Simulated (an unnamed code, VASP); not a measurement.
Al16Si: VASP beside the unnamed code

INCAR

```
SYSTEM = Al16Si
PREC = Accurate ; ENCUT = 400
EDIFF = 1E-6 ; ISMEAR = 1
SIGMA = 0.1 ; LREAL = .False.
LASPH = .True. ; NELM = 120
ALGO = Normal ; ISIF = 2
LWAVE = .False. ; LCHARG = .False.
GGA = PS ; NBANDS = 40
GGA_COMPAT = .False.
```

Contents of KPOINTS:

```
Automatic mesh
0
Gamma
  3 3 3
  0 0 0
```

File POSCAR:

```
Al16Si
1.0
   -4.0389296000      4.0389296000      4.0389296000
    4.0389296000     -4.0389296000      4.0389296000
    4.0389296000      4.0389296000     -4.0389296000
Al Si
16 1
Direct
    0.0139532800      0.0131624700      0.0133212500
    0.0015796800      0.2542883400      0.7693630800
   -0.0111041000      0.5001176600      0.5003833900
    0.0002356600      0.7533082400      0.2685068400
    0.2322251000     -0.0148160300      0.7323112100
    0.1706580200      0.2079305300      0.5005388900
    0.2462211200      0.5277412300      0.2452706500
    0.2693400000      0.7537133900     -0.0003409800
    0.5010122700      0.0317129300      0.5004122300
    0.5015389700      0.2088734300      0.1705533000
    0.5009539500      0.5001121000     -0.0122767100
    0.5015081500      0.7827163900      0.7556570400
    0.7327235200     -0.0148479700      0.2315084500
    0.7701040900      0.2545088300      0.0010109000
    0.8310986200      0.5390335100      0.8301553800
    0.7562292100      0.7821925700      0.5005933700
    0.5001999000      0.4339581700      0.5000896000
```

Input for the unnamed code:

```yaml
crystal:
  lattice:
    - [-4.0389296, 4.0389296, 4.0389296]
    - [4.0389296, -4.0389296, 4.0389296]
    - [4.0389296, 4.0389296, -4.0389296]
  atoms:
    - { symbol: Al, position: [0.01395328, 0.01316247, 0.01332125] }
    - { symbol: Al, position: [0.00157968, 0.25428834, 0.76936308] }
    - { symbol: Al, position: [-0.0111041, 0.50011766, 0.50038339] }
    - { symbol: Al, position: [0.00023566, 0.75330824, 0.26850684] }
    - { symbol: Al, position: [0.2322251, -0.01481603, 0.73231121] }
    - { symbol: Al, position: [0.17065802, 0.20793053, 0.50053889] }
    - { symbol: Al, position: [0.24622112, 0.52774123, 0.24527065] }
    - { symbol: Al, position: [0.26934, 0.75371339, -0.00034098] }
    - { symbol: Al, position: [0.50101227, 0.03171293, 0.50041223] }
    - { symbol: Al, position: [0.50153897, 0.20887343, 0.1705533] }
    - { symbol: Al, position: [0.50095395, 0.5001121, -0.01227671] }
    - { symbol: Al, position: [0.50150815, 0.78271639, 0.75565704] }
    - { symbol: Al, position: [0.73272352, -0.01484797, 0.23150845] }
    - { symbol: Al, position: [0.77010409, 0.25450883, 0.0010109] }
    - { symbol: Al, position: [0.83109862, 0.53903351, 0.83015538] }
    - { symbol: Al, position: [0.75622921, 0.78219257, 0.50059337] }
    - { symbol: Si, position: [0.5001999, 0.43395817, 0.5000896] }
basis:
  ecutwfc: 420
  xc_grid: 2
hamiltonian:
  xc: pbesol
  pseudopotentials: { kind: paw, paw: { folder: soft_1 } }
kpoints:
  mp_grid: { grid: [3, 3, 3] }
scf:
  occupations: { method: methfessel_paxton, width: 0.1 }
  max_iter: 160
output:
  forces: true
  eigenvalues: true
checkpoint:
  write: "../q0.start.pbesol.run"
  compress: false
  write_wavefunctions: false
  write_every: 100000
```

Alike in both runs: task single point; functional PBEsol; k mesh 3 × 3 × 3; occupations methfessel-paxton of order 1, width 0.1 eV; no spin polarisation.

|  | VASP | unnamed code |
| --- | --- | --- |
| version | VASP 6.6.1 | unnamed code |
| potentials or method | VASP PAW PBE potentials, release 64 (Al, Si) | plane-wave PAW DFT |
| plane-wave cutoff (eV) | 400 | 420 |
| valence electrons in the cell | 52 | 52 |

```tsv
	VASP	unnamed code	unnamed code less VASP
rms of the force components (eV/Å)	0.004	0.004	-0.0009
```

VASP's potentials were made for PBE, not for PBEsol, and the unnamed code warns of the same on its side. Atom by atom the forces differ by 0.001 eV/Å (rms over components). With one functional, cell and mesh, what is left measures potentials, basis and numerics.

The k mesh is coarse, so the values compare programs but aren't converged.

Time and hardware:

|  | VASP | unnamed code |
| --- | --- | --- |
| wall time | not given | 1.9 s |
| run on | 1 core | 8 threads |
| processor | Intel Xeon 8259CL | Intel Xeon Platinum 8375C (Ice Lake) |
| launch command | `mpirun -np 1 vasp_std > vasp.out` | `dft run input.yaml --threads 8 --pin off --max-ram 19783MiB --backend cpu --events-out ev --progress --plain --runs-dir out` |

Each time is that of a single run on a host shared with other jobs, which can slow it. A time includes anything else that the run computed. The unnamed code was a development build.
